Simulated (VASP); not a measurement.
# Mg33S31 (a cell with a defect) in VASP: further runs, part 2 of 2

VASP 6.6.1. Earlier steps stand in the parts before.

## (4) Single point, HSE06

Contents of POSCAR:

```
Mg33S31
1.0
   10.3639610000      0.0000000000      0.0000000000
    0.0000000000     10.3639610000      0.0000000000
    0.0000000000      0.0000000000     10.3639610000
S Mg
31 33
Direct
    0.2490920000      0.9978920000      0.9979550000
    0.2487430000      0.9890050000      0.5022160000
    0.2486030000      0.5019020000      0.9893270000
    0.7492410000      0.9999900000      0.0006290000
    0.7495550000      0.9982760000      0.5018860000
    0.7489440000      0.5012200000      0.9993910000
    0.7607380000      0.5009790000      0.5018520000
    0.9956560000      0.2491970000      0.0028070000
    0.9811270000      0.2377070000      0.5029020000
    0.9990550000      0.7504000000      0.9984470000
    0.0032350000      0.7467650000      0.4990920000
    0.4992180000      0.2505060000      0.0051370000
    0.4973250000      0.2539500000      0.5046360000
    0.5008770000      0.7525730000      0.0023840000
    0.5119840000      0.7654970000      0.5021660000
    0.9955300000      0.0024490000      0.2494520000
    0.9993950000      0.9977950000      0.7510850000
    0.9799570000      0.5025730000      0.2379470000
    0.0043040000      0.4986790000      0.7466250000
    0.4989950000      0.0040130000      0.2513120000
    0.5012170000      0.0013430000      0.7536720000
    0.4951770000      0.5033480000      0.2568710000
    0.5120900000      0.5012200000      0.7671450000
    0.2462580000      0.2529200000      0.2531030000
    0.2469350000      0.2417460000      0.7698430000
    0.2463370000      0.7698270000      0.2417260000
    0.2526000000      0.7479850000      0.7486620000
    0.7452740000      0.2506800000      0.2514140000
    0.7480160000      0.2486730000      0.7546390000
    0.7474030000      0.7537220000      0.2492220000
    0.7520420000      0.7500790000      0.7510060000
    0.2928170000      0.4527300000      0.4508810000
    0.9998010000      0.9997090000      0.0001370000
    0.9973060000      0.9929240000      0.4996920000
    0.9970030000      0.4991010000      0.9927620000
    0.0266360000      0.4873080000      0.4869490000
    0.4983570000      0.0019730000      0.0029760000
    0.5000630000      0.0073180000      0.5023670000
    0.4989950000      0.5013930000      0.0091380000
    0.5255920000      0.5240520000      0.5265050000
    0.2476080000      0.2493100000      0.0099090000
    0.2232600000      0.2232900000      0.5270080000
    0.2505990000      0.7522810000      0.9940200000
    0.2611010000      0.7224260000      0.4910730000
    0.7471070000      0.2513420000      0.0035920000
    0.7412680000      0.2486980000      0.5025020000
    0.7499830000      0.7497480000      0.0002170000
    0.7568700000      0.7513330000      0.4998000000
    0.2474390000      0.0098660000      0.2493630000
    0.2507680000      0.9938240000      0.7523890000
    0.2206700000      0.5275880000      0.2223490000
    0.2625770000      0.4902790000      0.7202500000
    0.7468900000      0.0027770000      0.2520380000
    0.7503740000      0.9994140000      0.7504150000
    0.7399010000      0.5016260000      0.2502080000
    0.7574220000      0.4990580000      0.7520040000
    0.9971630000      0.2534190000      0.2540490000
    0.9971140000      0.2495380000      0.7533090000
    0.9963310000      0.7532730000      0.2501850000
    0.0036210000      0.7474080000      0.7479950000
    0.4948050000      0.2539020000      0.2553230000
    0.4969720000      0.2524030000      0.7541920000
    0.4963030000      0.7531400000      0.2536690000
    0.5001970000      0.7517340000      0.7527000000
```

Contents of INCAR.step1:

```
SYSTEM = Mg33S31
ALGO = Normal
EDIFF = 1E-5
ENCUT = 400
GGA = PE
GGA_COMPAT = .False.
ISIF = 2
ISMEAR = -1
ISYM = -1
LASPH = .True.
LREAL = Auto
LWAVE = .True.
NBANDS = 164
NELECT = 254.0
NELM = 120
PREC = Accurate
SIGMA = 0.05
```

Contents of INCAR.step2:

```
SYSTEM = Mg33S31
ALGO = Normal
EDIFF = 1E-6
ENCUT = 400
GGA = PE
GGA_COMPAT = .False.
HFSCREEN = 0.2079
ISIF = 2
ISMEAR = -1
ISTART = 1
ISYM = -1
LASPH = .True.
LCHARG = .True.
LELF = .True.
LHFCALC = .True.
LREAL = Auto
LVHAR = .True.
LWAVE = .False.
NBANDS = 164
NELECT = 254.0
NELM = 120
PREC = Accurate
PRECFOCK = Fast
SIGMA = 0.05
```

Contents of KPOINTS:

```
explicit points
1
Reciprocal
  0.25000000   0.25000000   0.25000000 1
```

On the command line:

```console
$ cat potpaw_PBE.64/S/POTCAR potpaw_PBE.64/Mg/POTCAR > POTCAR
$ cp INCAR.step1 INCAR
$ mpirun -np 1 vasp_std > vasp.out
$ cp INCAR.step2 INCAR
$ mpirun -np 1 vasp_std > vasp.out
```

Wall time 43 min (1 thread of Intel Xeon Platinum 8375C at 2.90GHz (Ice Lake), shared host); peak memory 0.99 GiB.

The run converged. Its results:

* Free energy: -291.4884 eV
* Largest force: 0.208 eV/Å

Forces on the atoms (eV/Å):
```
S   -0.007  0.015  0.018
S   -0.002  0.103  0.010
S   -0.010  0.008  0.094
S   -0.002 -0.001  0.004
S    0.008  0.006 -0.004
S    0.002 -0.006  0.006
S   -0.090  0.003  0.003
S   -0.012 -0.016  0.003
S   -0.041 -0.071 -0.006
S   -0.016  0.017 -0.008
S   -0.059  0.053 -0.005
S    0.009 -0.008 -0.004
S    0.122 -0.097  0.002
S    0.009  0.017  0.013
S    0.058  0.031 -0.002
S   -0.013  0.003 -0.011
S   -0.022  0.000  0.011
S   -0.039 -0.015 -0.069
S   -0.073 -0.011  0.053
S    0.014 -0.003 -0.009
S    0.005  0.005  0.014
S    0.130  0.010 -0.118
S    0.062 -0.007  0.027
S   -0.020 -0.128 -0.129
S    0.027 -0.110  0.041
S    0.028  0.038 -0.103
S    0.000  0.068  0.054
S   -0.001 -0.011 -0.010
S    0.007 -0.011  0.007
S   -0.003  0.011 -0.003
S    0.002  0.020  0.017
Mg  -0.110  0.121  0.128
Mg   0.001  0.000  0.000
Mg  -0.009 -0.007 -0.001
Mg  -0.011  0.002  0.004
Mg   0.137 -0.021 -0.021
Mg  -0.001 -0.002 -0.005
Mg   0.007  0.000  0.002
Mg   0.020 -0.001 -0.005
Mg  -0.085  0.040  0.029
Mg   0.000 -0.014 -0.005
Mg  -0.042  0.090  0.053
Mg   0.001  0.016  0.003
Mg   0.023 -0.151 -0.047
Mg  -0.004  0.005 -0.012
Mg   0.001 -0.009  0.006
Mg   0.000 -0.003  0.003
Mg   0.004  0.011 -0.005
Mg   0.000 -0.009 -0.011
Mg   0.007 -0.003  0.020
Mg  -0.031  0.051  0.102
Mg   0.016 -0.042 -0.138
Mg  -0.002 -0.008  0.000
Mg  -0.005  0.005  0.002
Mg   0.016  0.007 -0.017
Mg  -0.002 -0.005  0.019
Mg   0.017  0.016  0.007
Mg   0.013  0.028 -0.010
Mg   0.016 -0.016  0.024
Mg   0.016 -0.023 -0.023
Mg  -0.017  0.019  0.018
Mg  -0.013  0.017 -0.021
Mg  -0.015 -0.018  0.013
Mg  -0.025 -0.009 -0.010
```

Levels at points of the mesh, in eV from the Fermi level:
| k point | band 123 | band 124 | band 125 | band 126 | band 127 | band 128 | band 129 | band 130 | band 131 | band 132 |
| --- | --- | --- | --- | --- | --- | --- | --- | --- | --- | --- |
| (0.25, 0.25, 0.25) | -4.11 | -4.02 | -3.10 | -0.64 | -0.42 | 0.43 | 0.53 | 0.64 | 0.85 | 1.64 |

Caveat: the cell carries a net charge on a neutralising background, which shifts energy and pressure; the cell is charged against a uniform background, so pressure and absolute levels hang on convention; the PAW data sets were made with another functional, which shifts forces and pressure a little.

## (5) Single point, PBEsol

Contents of INCAR:

```
SYSTEM = Mg33S31
PREC = Accurate
ENCUT = 520
EDIFF = 1E-6
ISMEAR = -1
SIGMA = 0.05
LREAL = Auto
LASPH = .True.
NELM = 60
ALGO = Normal
ISIF = 2
LWAVE = .False.
LCHARG = .True.
GGA = PS
LELF = .True.
LVHAR = .True.
NBANDS = 164
NELECT = 250.0
ISYM = 0
```

Contents of KPOINTS:

```
Automatic mesh
0
Gamma
  1 1 1
  0.25 0.25 0.25
```

Contents of POSCAR:

```
Mg33S31
1.0
   10.3639610000      0.0000000000      0.0000000000
    0.0000000000     10.3639610000      0.0000000000
    0.0000000000      0.0000000000     10.3639610000
S Mg
31 33
Direct
    0.2482790000      0.9959520000      0.0036710000
    0.2511530000      0.0195440000      0.4996900000
    0.2503060000      0.5000560000      0.9800440000
    0.7476420000      0.9974540000      0.0023780000
    0.7465750000      0.9962730000      0.5018330000
    0.7461960000      0.4981890000      0.0039100000
    0.7696200000      0.5009260000      0.4995950000
    0.9994800000      0.2493110000      0.0010970000
    0.0017800000      0.2515990000      0.5007370000
    0.9984890000      0.7472140000      0.0035480000
    0.0000410000      0.7500230000      0.5025000000
    0.4974310000      0.2483920000      0.0035080000
    0.5004430000      0.2499500000      0.5025500000
    0.4958440000      0.7456230000      0.0041910000
    0.4843490000      0.7340680000      0.5035070000
    0.9987460000      0.9964830000      0.2523580000
    0.9995030000      0.9986180000      0.7506880000
    0.9999600000      0.4971510000      0.2499940000
    0.0019520000      0.4993730000      0.7480210000
    0.4960300000      0.9955170000      0.2544330000
    0.4975520000      0.9964670000      0.7512850000
    0.4848700000      0.4961750000      0.2646730000
    0.5002080000      0.4973940000      0.7503090000
    0.2472580000      0.2497410000      0.2498200000
    0.2495770000      0.2518400000      0.7480420000
    0.2463290000      0.7351190000      0.2643330000
    0.2474710000      0.7500840000      0.7502030000
    0.7466950000      0.2486650000      0.2523870000
    0.7488770000      0.2493790000      0.7507760000
    0.7455530000      0.7456960000      0.2544460000
    0.7466590000      0.7473390000      0.7512560000
    0.3115480000      0.5614440000      0.4377400000
    0.9970910000      0.9985000000      0.0014040000
    0.9958340000      0.0042090000      0.5014880000
    0.9953170000      0.4982030000      0.9958070000
    0.0120890000      0.4993550000      0.5006720000
    0.4989310000      0.9971920000      0.0026590000
    0.4999070000      0.0005140000      0.5030490000
    0.4993840000      0.4968350000      0.9997760000
    0.5460300000      0.4829190000      0.5175490000
    0.2485010000      0.2450990000      0.9957890000
    0.2496130000      0.2619410000      0.5004430000
    0.2470810000      0.7492540000      0.9999600000
    0.2329420000      0.7959830000      0.5175350000
    0.7485870000      0.2469530000      0.0015510000
    0.7543820000      0.2456380000      0.5014580000
    0.7472010000      0.7487490000      0.0027630000
    0.7504170000      0.7495550000      0.5029710000
    0.2471870000      0.9999480000      0.2503630000
    0.2486070000      0.0040010000      0.7546250000
    0.2324010000      0.4821440000      0.2034080000
    0.2493810000      0.4993840000      0.7377350000
    0.7475720000      0.9973620000      0.2511290000
    0.7487730000      0.9986050000      0.7530380000
    0.7502850000      0.4969980000      0.2505840000
    0.7541320000      0.4984450000      0.7547010000
    0.9959480000      0.2457600000      0.2507580000
    0.9985930000      0.2483240000      0.7514590000
    0.9950090000      0.7475470000      0.2521770000
    0.9960760000      0.7492070000      0.7541110000
    0.4977910000      0.2449030000      0.2521750000
    0.4995240000      0.2459130000      0.7542350000
    0.4991600000      0.7490800000      0.2507080000
    0.4976740000      0.7475160000      0.7549100000
```

On the command line:

```console
$ cat potpaw_PBE.64/S/POTCAR potpaw_PBE.64/Mg/POTCAR > POTCAR
$ mpirun -np 1 vasp_std > vasp.out
```

It took 48 min on 1 thread of Oxide Virtual Turin-like, shared host; peak memory 1.2 GiB.

It converged, with:

| Property | Result |
| --- | --- |
| Free energy | -293.2120 eV |
| Largest force | 0.040 eV/Å |

Forces on the atoms (eV/Å):
```
S    0.004  0.006  0.005
S   -0.011  0.006 -0.025
S    0.018  0.023 -0.006
S   -0.001  0.002  0.005
S   -0.010 -0.005 -0.003
S   -0.002 -0.003 -0.003
S    0.009 -0.013 -0.016
S   -0.007 -0.009  0.005
S    0.008  0.007 -0.012
S    0.009  0.001 -0.006
S    0.017  0.002 -0.004
S    0.001  0.006  0.001
S   -0.010  0.012 -0.003
S   -0.010 -0.005  0.004
S    0.010  0.020 -0.002
S    0.006 -0.004  0.013
S    0.000  0.003 -0.001
S   -0.006  0.006  0.007
S   -0.010  0.000  0.006
S   -0.014  0.005  0.000
S    0.005 -0.007 -0.003
S   -0.012  0.006  0.011
S   -0.012 -0.007  0.001
S    0.013 -0.016  0.013
S    0.002 -0.010  0.000
S    0.007 -0.024  0.029
S   -0.001 -0.013  0.009
S   -0.007  0.002  0.012
S    0.000 -0.003 -0.003
S    0.007 -0.005  0.001
S   -0.010  0.005 -0.002
Mg  -0.003  0.004 -0.008
Mg  -0.001 -0.003 -0.004
Mg  -0.001 -0.010  0.001
Mg   0.002  0.005 -0.004
Mg  -0.013 -0.003 -0.001
Mg   0.000 -0.001 -0.002
Mg  -0.002 -0.006 -0.002
Mg  -0.002  0.004  0.004
Mg   0.036 -0.017  0.003
Mg  -0.002  0.002 -0.007
Mg  -0.004 -0.012  0.009
Mg  -0.002 -0.007 -0.004
Mg  -0.014  0.032 -0.002
Mg   0.005  0.000 -0.008
Mg  -0.008  0.000  0.006
Mg   0.007  0.000 -0.007
Mg   0.001  0.003  0.001
Mg   0.003  0.002  0.009
Mg  -0.001  0.007 -0.004
Mg   0.002  0.007 -0.024
Mg   0.002 -0.004  0.012
Mg  -0.001 -0.002  0.002
Mg  -0.002 -0.004 -0.002
Mg  -0.002  0.004  0.002
Mg   0.006  0.000 -0.002
Mg  -0.003 -0.002 -0.007
Mg   0.000  0.001  0.007
Mg  -0.003  0.006 -0.001
Mg  -0.007  0.001  0.003
Mg   0.003 -0.002  0.002
Mg  -0.004 -0.004 -0.005
Mg   0.002  0.000 -0.004
Mg   0.011  0.011  0.004
```

Levels at points of the mesh, in eV from the Fermi level:
| k point | band 123 | band 124 | band 125 | band 126 | band 127 | band 128 |
| --- | --- | --- | --- | --- | --- | --- |
| (0.25, 0.25, 0.25) | -1.88 | -1.84 | -1.11 | 1.10 | 1.28 | 1.57 |

Caveat: the cell carries a net charge on a neutralising background, which shifts energy and pressure; the cell is charged against a uniform background, so pressure and absolute levels hang on convention; the PAW data sets were made with another functional, which shifts forces and pressure a little.
